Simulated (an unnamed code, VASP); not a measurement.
SrO in VASP and in the unnamed code

```
CELL_PARAMETERS angstrom
0.00000 2.54486 2.54486
2.54486 0.00000 2.54486
2.54486 2.54486 0.00000
ATOMIC_POSITIONS crystal
Sr 0.50000 0.50000 0.50000
O 0.00000 0.00000 0.00000
```

Alike in both runs: task single point; functional LDA; k mesh 8 × 8 × 8; no spin polarisation.

```csv
,VASP,unnamed code
version,VASP 6.6.1,unnamed code
potentials or method,"VASP PAW LDA potentials, release 64 (Sr_sv, O)","PAW with the unnamed code's default frozen-core files, scalar-relativistic"
plane-wave cutoff (eV),600,420
occupations,"gaussian, width 0.01 eV",fixed
valence electrons in the cell,16,16
```

```tsv
	VASP	unnamed code	unnamed code less VASP
gap on the k mesh at the Fermi level (eV)	3.08	3.14	+0.061
pressure (GPa)	-0.8	-1.5	-0.68
```

LDA's correlation is that of Perdew and Zunger in VASP and of Perdew and Wang (1992) in the unnamed code.

Cost of the runs:

|  | VASP | unnamed code |
| --- | --- | --- |
| wall time | not given | 1.2 s |
| run on | 1 core | 1 thread |
| processor | Intel Xeon Platinum 8259CL (Skylake/Cascade Lake) | Arm Neoverse V1 |
| launch command | `mpirun -np 1 vasp_std > vasp.out` | `dft run input.yaml --threads 1 --pin off --max-ram 3072MiB --backend cpu --events-out ev --progress --plain --runs-dir out` |

Each run was timed once on a shared host, so it is rough. A run may also have computed things that aren't shown. The unnamed code was a development build.
